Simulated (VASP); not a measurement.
# CdSe (P6_3mc) in VASP: single point with PBE

Aim: the single point of CdSe with PBE.

All numbers are computed with VASP 6.6.1; they aren't measurements. Logs are shortened: lines on timing, memory, paths and dates and some standing lists are left out, and cuts for length are marked.

## Step 1: The cell of the first run

The structure is hexagonal, space group P6_3mc (No. 186). Conventional cell: a = 4.300 Å, b = 4.300 Å, c = 7.020 Å, α = 90.00°, β = 90.00°, γ = 120.00°. Cd (site symmetry 3m) has 4 Se at 2.61 to 2.70 Å within 3.4 Å. Se (site symmetry 3m) has 4 Cd at 2.61 to 2.70 Å within 3.4 Å.

## Step 2: Single point, PBE

INCAR

```
SYSTEM = CdSe
  ALGO = Normal
  EDIFF = 1E-6
  ENCUT = 500
  GGA = PE
  GGA_COMPAT = .FALSE.
  ISIF = 2
  ISMEAR = 0
  LASPH = .TRUE.
  LCHARG = .TRUE.
  LELF = .TRUE.
  LREAL = .FALSE.
  LVHAR = .TRUE.
  LWAVE = .FALSE.
  NBANDS = 26
  NELM = 120
  PREC = Accurate
  SIGMA = 0.01
```

KPOINTS

```
k-points
0
G
  6 6 4
  0 0 0
```

POSCAR

```
CdSe
1.0
    4.3000000000      0.0000000000      0.0000000000
   -2.1500000000      3.7239092363      0.0000000000
    0.0000000000      0.0000000000      7.0200000000
Cd Se
2 2
Direct
    0.3333333333      0.6666666667      0.0000000000
    0.6666666667      0.3333333333      0.5000000000
    0.3333333333      0.6666666667      0.3850000000
    0.6666666667      0.3333333333      0.8850000000
```

Potentials or basis: VASP PAW PBE potentials, release 64 (Cd, Se).

Command:

```
$ cat potpaw_PBE.64/Cd/POTCAR potpaw_PBE.64/Se/POTCAR > POTCAR
$ mpirun -np 1 vasp_std > vasp.out
```

OUTCAR:

```text
SYSTEM = CdSe
   EDIFF = 1E-6
   ENCUT = 500
   GGA = PE
   ISIF = 2
   ISMEAR = 0
   LASPH = .TRUE.
   LREAL = .FALSE.
   NELM = 120
   PREC = Accurate

 ion  position               nearest neighbor table
   1  0.333  0.667  0.000-   4 2.61   4 2.61   4 2.61   3 2.70
   2  0.667  0.333  0.500-   3 2.61   3 2.61   3 2.61   4 2.70
   3  0.333  0.667  0.385-   2 2.61   2 2.61   2 2.61   1 2.70
   4  0.667  0.333  0.885-   1 2.61   1 2.61   1 2.61   2 2.70

  LATTYP: Found a hexagonal cell.
 ALAT       =     4.3000000000
 C/A-ratio  =     1.6325581395

  Lattice vectors:

 A1 = (   4.3000000000,   0.0000000000,   0.0000000000)
 A2 = (  -2.1500000000,   3.7239092363,   0.0000000000)
 A3 = (   0.0000000000,   0.0000000000,   7.0200000000)

Analysis of symmetry for initial positions (statically):
=====================================================================
 Subroutine PRICEL returns:
 Original cell was already a primitive cell.

 Routine SETGRP: Setting up the symmetry group for a
 hexagonal supercell.

 Subroutine GETGRP returns: Found 12 space group operations
 (whereof  6 operations were pure point group operations)
 out of a pool of 24 trial point group operations.

The static configuration has the point symmetry C_3v.
 The point group associated with its full space group is C_6v.

Analysis of symmetry for dynamics (positions and initial velocities):
=====================================================================
 Subroutine PRICEL returns:
 Original cell was already a primitive cell.

 Routine SETGRP: Setting up the symmetry group for a
 hexagonal supercell.

 Subroutine GETGRP returns: Found 12 space group operations
 (whereof  6 operations were pure point group operations)
 out of a pool of 24 trial point group operations.

The dynamic configuration has the point symmetry C_3v.
 The point group associated with its full space group is C_6v.

 Subroutine INISYM returns: Found 12 space group operations
 (whereof  6 operations are pure point group operations),
 and found     1 'primitive' translations

----------------------------------------------------------------------------------------

                                     Primitive cell

  volume of cell :     112.4099

  direct lattice vectors                    reciprocal lattice vectors
     4.300000000  0.000000000  0.000000000     0.232558140  0.134267504  0.000000000
    -2.150000000  3.723909236  0.000000000     0.000000000  0.268535009  0.000000000
     0.000000000  0.000000000  7.020000000     0.000000000  0.000000000  0.142450142

  length of vectors
     4.300000000  4.300000000  7.020000000     0.268535009  0.268535009  0.142450142

  position of ions in fractional coordinates (direct lattice)
     0.333333333  0.666666667  0.000000000
     0.666666667  0.333333333  0.500000000
     0.333333333  0.666666667  0.385000000
     0.666666667  0.333333333  0.885000000

  ion indices of the primitive-cell ions
   primitive index   ion index
                 1           1
                 2           2
                 3           3
                 4           4

----------------------------------------------------------------------------------------

 KPOINTS: k-points

Automatic generation of k-mesh.
 Grid dimensions read from file:
 generate k-points for:    6    6    4

 Generating k-lattice:

  Cartesian coordinates                     Fractional coordinates (reciprocal lattice)
     0.038759690  0.022377917  0.000000000     0.166666667  0.000000000  0.000000000
     0.000000000  0.044755835  0.000000000     0.000000000  0.166666667  0.000000000
     0.000000000  0.000000000  0.035612536     0.000000000  0.000000000  0.250000000

  Length of vectors
     0.044755835  0.044755835  0.035612536

  Shift w.r.t. Gamma in fractional coordinates (k-lattice)
     0.000000000  0.000000000  0.000000000

 Subroutine IBZKPT returns following result:
 ===========================================

 Found     21 irreducible k-points:

 Following reciprocal coordinates:
            Coordinates               Weight
  0.000000  0.000000  0.000000      1.000000
  0.166667 -0.000000  0.000000      6.000000
  0.333333 -0.000000  0.000000      6.000000
  0.500000 -0.000000  0.000000      3.000000
  0.166667  0.166667  0.000000      6.000000
  0.333333  0.166667  0.000000     12.000000
[... 13 lines left out ...]
  0.333333  0.166667  0.500000     12.000000
  0.333333  0.333333  0.500000      2.000000
   k-points           NKPTS =     21   k-points in BZ     NKDIM =     21   number of bands    NBANDS=     26
   number of dos      NEDOS =    301   number of ions     NIONS =      4
   total plane-waves  NPLWV =  55296
   dimension x,y,z NGX =    32 NGY =   32 NGZ =   54
   dimension x,y,z NGXF=    64 NGYF=   64 NGZF=  108
   ions per type =               2   2
   NGX,Y,Z   is equivalent  to a cutoff of  12.37, 12.37, 12.79 a.u.
   NGXF,Y,Z  is equivalent  to a cutoff of  24.74, 24.74, 25.58 a.u.
 SYSTEM =  CdSe
   PREC   = accura    normal or accurate (medium, high low for compatibility)
   ISTART =      0    job   : 0-new  1-cont  2-samecut
   ICHARG =      2    charge: 1-file 2-atom 10-const
   ISPIN  =      1    spin polarized calculation?
   LNONCOLLINEAR =      F non collinear calculations
   LSORBIT =      F    spin-orbit coupling
   LASPH  =      T    aspherical Exc in radial PAW
   ENCUT  =  500.0 eV  36.75 Ry    6.06 a.u.   7.84  7.84 12.80*2*pi/ulx,y,z
   NELM   =    120;   NELMIN=  2; NELMDL= -5     # of ELM steps
   EDIFF  = 0.1E-05   stopping-criterion for ELM
   LREAL  =      F    real-space projection
   EDIFFG = 0.1E-04   stopping-criterion for IOM
   NSW    =      0    number of steps for IOM
   IBRION =     -1    ionic relax: 0-MD 1-quasi-New 2-CG
   NFREE  =      0    steps in history (QN), initial steepest desc. (CG)
   ISIF   =      2    stress and relaxation
   ISYM   =      2    0-nonsym 1-usesym 2-fastsym
   POTIM  = 0.5000    time-step for ionic-motion
   TEBEG  =    0.0;   TEEND  =   0.0 temperature during run
   PSTRESS=    0.0 pullay stress
   NELECT =      36.0000    total number of electrons
   NUPDOWN=      -1.0000    fix difference up-down
   EMIN   =  10.00;   EMAX   =-10.00  energy-range for DOS
   EFERMI =   0.00;   METHOD = LEGACY
   ISMEAR =     0;   SIGMA  =   0.01  broadening in eV -4-tet -1-fermi 0-gaus
   EFERMI_NEDOS =   21; number of points for ismear=-14 and -15
   IALGO  =     38    algorithm
   IMIX   =      4    mixing-type and parameters
     AMIX     =   0.40;   BMIX     =  1.00
     AMIX_MAG =   1.60;   BMIX_MAG =  1.00
  volume/ion in A,a.u.               =      28.10       189.64
  Fermi-wavevector in a.u.,A,eV,Ry     =   1.120059  2.116604 17.068937  1.254531
  Thomas-Fermi vector in A             =   2.256702
   LORBIT       =      0    0 simple, 1 ext, 2 COOP (PROOUT), +10 PAW based schemes
   GGA     = PE    functional components
   LHFCALC =     F    Hartree Fock is set to
   AEXX    =    0.0000 exact exchange contribution
   IVDW    =     0    specifies the selected vdW correction
   LEPSILON=     F    determine dielectric tensor
   LRPA    =     F    only Hartree local field effects (RPA)
 non-spin polarized calculation
 Gauss-broadening in eV      SIGMA  =   0.01
  energy-cutoff  :      500.00
  volume of cell :      112.41
 maximum number of plane-waves:      2868
 NGX is ok and might be reduce to    32

 number of electron      35.9999998 magnetization

 Free energy of the ion-electron system (eV)
  ---------------------------------------------------
  ext. energy  EPLUGINS =         0.00000000
  ---------------------------------------------------
  free energy    TOTEN  =       -10.90121308 eV

  energy without entropy =      -10.90121308  energy(sigma->0) =      -10.90121308

 E-fermi :   1.0139     XC(G=0):  -8.8814

 val. band max:        0.9378321993   @ k =   0.0000   0.0000   0.0000
 cond. band min:       1.6397597797   @ k =   0.0000   0.0000   0.0000
 fundamental gap:      0.7019275804
 Fermi energy:         1.0138642086

 k-point     1 :       0.0000    0.0000    0.0000
  band No.  band energies     occupation
      1     -11.6565      2.00000
      2     -11.2904      2.00000
      3      -6.9987      2.00000
      4      -6.9987      2.00000
      5      -6.9432      2.00000
      6      -6.9432      2.00000
[... 18 lines left out ...]
     25       7.9288      0.00000
     26       8.6666      0.00000

 k-point     2 :       0.1667   -0.0000    0.0000
  band No.  band energies     occupation
      1     -11.5723      2.00000
      2     -11.2502      2.00000
      3      -6.9643      2.00000
      4      -6.9501      2.00000
      5      -6.9024      2.00000
      6      -6.8992      2.00000
[... 18 lines left out ...]
     25       8.1937      0.00000
     26       8.5802      0.00000

 k-point     3 :       0.3333   -0.0000    0.0000
  band No.  band energies     occupation
      1     -11.3891      2.00000
      2     -11.1813      2.00000
      3      -6.9059      2.00000
      4      -6.8968      2.00000
      5      -6.8109      2.00000
      6      -6.7796      2.00000
[... 18 lines left out ...]
     25       8.7994      0.00000
     26       9.1590      0.00000

 k-point     4 :       0.5000   -0.0000    0.0000
  band No.  band energies     occupation
      1     -11.2800      2.00000
      2     -11.1631      2.00000
      3      -6.8846      2.00000
      4      -6.8843      2.00000
      5      -6.7684      2.00000
      6      -6.7126      2.00000
[... 18 lines left out ...]
     25       8.8455      0.00000
     26      10.5495      0.00000
[... 409 lines left out ...]
      1     -11.3120      2.00000
      2     -11.3120      2.00000
      3      -6.8872      2.00000
      4      -6.8872      2.00000
      5      -6.8572      2.00000
      6      -6.8572      2.00000
[... 18 lines left out ...]
     25       8.5277      0.00000
     26       8.5277      0.00000

 k-point    20 :       0.3333    0.1667    0.5000
  band No.  band energies     occupation
      1     -11.2154      2.00000
      2     -11.2154      2.00000
      3      -6.8408      2.00000
      4      -6.8408      2.00000
      5      -6.8214      2.00000
      6      -6.8214      2.00000
[... 18 lines left out ...]
     25       8.9429      0.00000
     26       8.9429      0.00000

 k-point    21 :       0.3333    0.3333    0.5000
  band No.  band energies     occupation
      1     -11.1841      2.00000
      2     -11.1841      2.00000
      3      -6.8215      2.00000
      4      -6.8215      2.00000
      5      -6.8096      2.00000
      6      -6.8096      2.00000
[... 18 lines left out ...]
     25       9.7058      0.00000
     26       9.7059      0.00000

------------------------ aborting loop because EDIFF is reached ----------------------------------------

  FORCE on cell =-STRESS in cart. coord.  units (eV):
  Direction    XX          YY          ZZ          XY          YZ          ZX
  --------------------------------------------------------------------------------------
  -------------------------------------------------------------------------------------
  Total        2.8362129      2.8362129      1.3454143      0.0000000      0.0000000      0.0000000
  in kB       40.4245089     40.4245089     19.1761749      0.0000000      0.0000000      0.0000000
  external PRESSURE =      33.3417309 kB  Pullay stress =       0.0000000 kB

 VOLUME and BASIS-vectors are now :
 -----------------------------------------------------------------------------
  energy-cutoff  :      500.00
  volume of cell :      112.41
      direct lattice vectors                 reciprocal lattice vectors
     4.300000000  0.000000000  0.000000000     0.232558140  0.134267504  0.000000000
    -2.150000000  3.723909236  0.000000000     0.000000000  0.268535009  0.000000000
     0.000000000  0.000000000  7.020000000     0.000000000  0.000000000  0.142450142

 POSITION                                       TOTAL-FORCE (eV/Angst)
 -----------------------------------------------------------------------------------
     -0.00000      2.48261      0.00000         0.000000     -0.000000      0.292285
      2.15000      1.24130      3.51000         0.000000      0.000000      0.292285
     -0.00000      2.48261      2.70270        -0.000000     -0.000000     -0.292285
      2.15000      1.24130      6.21270         0.000000      0.000000     -0.292285
 -----------------------------------------------------------------------------------
    total drift:                               -0.000000     -0.000000      0.000050

  FREE ENERGIE OF THE ION-ELECTRON SYSTEM (eV)
  ---------------------------------------------------
  free  energy   TOTEN  =       -10.9012130781 eV

  energy  without entropy=      -10.9012130781  energy(sigma->0) =      -10.90121308
```

It took 52 s on 1 thread of Intel Xeon (Emerald Rapids), shared host; peak memory 0.24 GiB.

Results:

```yaml
Free_energy: -10.9012 eV
Pressure: 3.3 GPa
Largest_force: 0.292 eV/Å
Band_gap_on_the_k_mesh: 0.70 eV
```

Forces on the atoms (eV/Å):
```
Cd   0.000  0.000  0.292
Cd   0.000  0.000  0.292
Se   0.000  0.000 -0.292
Se   0.000  0.000 -0.292
```

Levels at points of the mesh, in eV from the valence-band top:
```
           k point  band 16  band 17  band 18  band 19  band 20  band 21
(0.00, 0.00, 0.00)    -0.01     0.00     0.00     0.70     2.12     5.88
(0.50, 0.00, 0.00)    -1.86    -1.24    -0.83     3.23     3.30     4.80
(0.00, 0.00, 0.50)    -0.37    -0.37    -0.37     2.34     2.34     5.83
(0.50, 0.00, 0.50)    -1.38    -1.29    -1.29     2.99     2.99     4.78
```

Caveat: the cell stands under pressure; semilocal functionals underestimate gaps, and a narrow one can read as zero.
